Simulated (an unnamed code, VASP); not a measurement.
Two plane-wave programs on KF

```xyz
2
Lattice="0.0000 2.7105 2.8122 2.9003 0.0000 2.8122 2.9003 2.7105 0.0000" Properties=species:S:1:pos:R:3 pbc="T T T"
K     0.0000    0.0000    0.0000
F     2.9003    2.7105    2.8122
```

Change from the starting cell: normal strain along x +0.0700, normal strain along z +0.0375.

Alike in both runs: task single point; functional PBE; k mesh 8 × 8 × 8; occupations gaussian, width 0.05 eV; no spin polarisation.

```csv
,VASP,unnamed code
version,VASP 6.6.1,unnamed code
potentials or method,"VASP PAW PBE potentials, release 64 (K_sv, F)","scalar-relativistic, plane waves, PAW"
plane-wave cutoff (eV),520,520
valence electrons in the cell,16,16
```

|  | VASP | unnamed code | unnamed code less VASP |
| --- | --- | --- | --- |
| gap on the k mesh at the Fermi level (eV) | 5.42 | 5.43 | +0.014 |
| least direct gap on the mesh (eV) | 5.42 | 5.43 | +0.014 |
| pressure (GPa) | -2.2 | -2.2 | +0.04 |
| traceless stress, the component that is largest in VASP (GPa) | 0.90 | 0.85 | -0.045 |

The functional is the same, so the differences come from potentials, cutoffs and numerics.

Time and hardware:

- unnamed code: 1.8 s of wall time on 1 thread of an Intel Xeon 6975P-C (Granite Rapids), started by `dft run input.yaml --threads 1 --pin off --max-ram 2048MiB --backend cpu --events-out ev --progress --plain --runs-dir out`.

Each run was timed once on a host shared with other jobs, which can slow it. A time includes anything else that the run computed. The unnamed code was a development build.
